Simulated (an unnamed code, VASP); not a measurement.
One calculation of MoS2, two programs

File POSCAR:

```
MoS2
1.0
    3.1690000000      0.0000000000      0.0000000000
   -1.5845000000      2.7444345046      0.0000000000
    0.0000000000      0.0000000000     12.3240000000
Mo S
2 4
Direct
    0.6666666667      0.3333333333      0.7500000000
    0.3333333333      0.6666666667      0.2500000000
    0.6666666667      0.3333333333      0.3770000000
    0.3333333333      0.6666666667      0.8770000000
    0.6666666667      0.3333333333      0.1230000000
    0.3333333333      0.6666666667      0.6230000000
```

The input INCAR.step1:

```
SYSTEM = MoS2
PREC = Accurate
ENCUT = 520
EDIFF = 1E-5
ISMEAR = -1
SIGMA = 0.05
LREAL = .FALSE.
LASPH = .TRUE.
NELM = 60
ALGO = Normal
ISIF = 2
LWAVE = .TRUE.
LCHARG = .FALSE.
NBANDS = 35
GGA = PE
KPAR = 4
```

INCAR.step2

```
SYSTEM = MoS2
PREC = Accurate
ENCUT = 520
EDIFF = 1E-6
ISMEAR = -1
SIGMA = 0.05
LREAL = .FALSE.
LASPH = .TRUE.
NELM = 60
ALGO = Normal
ISIF = 2
LWAVE = .FALSE.
LCHARG = .FALSE.
GGA = PE
LHFCALC = .TRUE.
AEXX = 0.25
PRECFOCK = Fast
NBANDS = 35
ISTART = 1
KPAR = 4
```

Contents of KPOINTS:

```
Automatic mesh
0
G
  6 6 2
  0 0 0
```

The input input:

```
crystal:
  lattice:
    - [3.169, 0.0, 0.0]
    - [-1.5845, 2.7444345046, 0.0]
    - [0.0, 0.0, 12.324]
  atoms:
    - { symbol: Mo, position: [0.6666666667, 0.3333333333, 0.75] }
    - { symbol: Mo, position: [0.3333333333, 0.6666666667, 0.25] }
    - { symbol: S, position: [0.6666666667, 0.3333333333, 0.377] }
    - { symbol: S, position: [0.3333333333, 0.6666666667, 0.877] }
    - { symbol: S, position: [0.6666666667, 0.3333333333, 0.123] }
    - { symbol: S, position: [0.3333333333, 0.6666666667, 0.623] }
hamiltonian:
  xc: pbe0
  pseudopotentials: { kind: paw }
kpoints:
  mp_grid: { grid: [6, 6, 2] }
  band_path:
    path:
      - [[0.0, 0.0, 0.0], [0.5, 0.0, 0.0], [0.3333333333, 0.3333333333, 0.0], [0.0, 0.0, 0.0], [0.0, 0.0, 0.5], [0.5, 0.0, 0.5], [0.3333333333, 0.3333333333, 0.5], [0.0, 0.0, 0.5]]
      - [[0.5, 0.0, 0.5], [0.5, 0.0, 0.0]]
      - [[0.3333333333, 0.3333333333, 0.0], [0.3333333333, 0.3333333333, 0.5]]
    npoints: 4
scf:
  occupations: { method: fermi_dirac, width: 0.05 }
  n_extra_bands: 15
output:
  forces: true
  stress: true
  eigenvalues: true
  fatbands: false
```

Alike in both runs: functional PBE0; k mesh 6 × 6 × 2; occupations fermi-dirac, width 0.05 eV; no spin polarisation.

```csv
,VASP,unnamed code
version,VASP 6.6.1,unnamed code
potentials or method,"VASP PAW PBE potentials, release 64 (Mo_sv, S)",unnamed-code PAW
plane-wave cutoff (eV),520,420
valence electrons in the cell,52,52
task,single point,band structure
```

|  | VASP | unnamed code | unnamed code less VASP |
| --- | --- | --- | --- |
| gap on the k mesh at the Fermi level (eV) | 2.15 | 2.11 | -0.035 |
| least direct gap on the mesh (eV) | 2.81 | 2.78 | -0.035 |
| pressure (GPa) | -3.2 | -2.9 | +0.26 |
| traceless stress, the component that is largest in VASP (GPa) | 0.09 | 0.20 | +0.104 |
| rms of the force components (eV/Å) | 0.287 | 0.277 | -0.0106 |

Atom by atom the forces differ by 0.011 eV/Å (rms over components). The functional is the same, so the differences come from potentials, cutoffs and numerics.

Time and hardware:

|  | VASP | unnamed code |
| --- | --- | --- |
| wall time | not given | 74 s |
| run on | 4 cores (one MPI rank each) | 2 threads |
| processor | AMD EPYC 9R45 (Zen 5) | AMD EPYC 7R13 (Zen 3) |
| GPUs | none | 1 NVIDIA H100 GPU |
| launch command | `mpirun -np 4 vasp_std > vasp.out` | not recorded |

Each run was timed once on a host shared with other jobs, which can slow it. A time includes anything else that the run computed. The unnamed code was a development build.
